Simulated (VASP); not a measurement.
Set up this calculation in VASP 6.6.1, as the native input.

```
Task                   : single point
Functional             : PBE
Potentials or basis    : VASP PAW PBE potentials, release 64 (Ag, B)
Cutoff                 : 420 eV
k mesh                 : 6 × 6 × 1
Occupations            : gaussian, width 0.1 eV
Spin                   : no spin polarisation
Dipole correction      : yes
Further INCAR settings : ALGO = Normal; EDIFF = 1e-06; NBANDS = 20; NELMDL = -8
```

The structure of AgB4 lies in POSCAR:

```
AgB4
1.0
    3.0618852500      0.0000000000      0.0000000000
   -1.5309426200      2.6516704100      0.0000000000
    0.0000000000      0.0000000000     18.0000000000
Ag B
1 4
Direct
    0.0000000000      0.0000000000      0.5000000000
    0.3333333300      0.6666666700      0.4122040100
    0.6666666700      0.3333333300      0.4122040100
    0.3333333300      0.6666666700      0.5877959900
    0.6666666700      0.3333333300      0.5877959900
```

One way to write it, as run:

INCAR

```
  PREC = Accurate
  ENCUT = 420
  EDIFF = 1E-6
  ISMEAR = 0
  SIGMA = 0.1
  LREAL = False
  LASPH = True
  NELM = 120
  ALGO = Normal
  ISIF = 2
  LWAVE = False
  LCHARG = False
  LDIPOL = True
  IDIPOL = 3
  DIPOL = 0.5 0.5 0.500
  GGA = PE
  NBANDS = 20
  GGA_COMPAT = False
  NELMDL = -8
```

KPOINTS

```
regular mesh
0
Gamma
  6 6 1
```

Potentials or basis: VASP PAW PBE potentials, release 64 (Ag, B).

The run is started by

```bash
$ cat potpaw_PBE.64/Ag/POTCAR potpaw_PBE.64/B/POTCAR > POTCAR
$ mpirun -np 1 vasp_std > vasp.out
```

It gave:

The largest force is 1.286 eV/Å.

Caveat: the k points lie up to 0.39 Å⁻¹ apart.

It took 27 s on 1 thread of Intel(R) Xeon(R) Platinum 8259CL CPU @ 2.50GHz (Skylake/Cascade Lake), with other jobs on the host, peak memory 0.21 GiB.
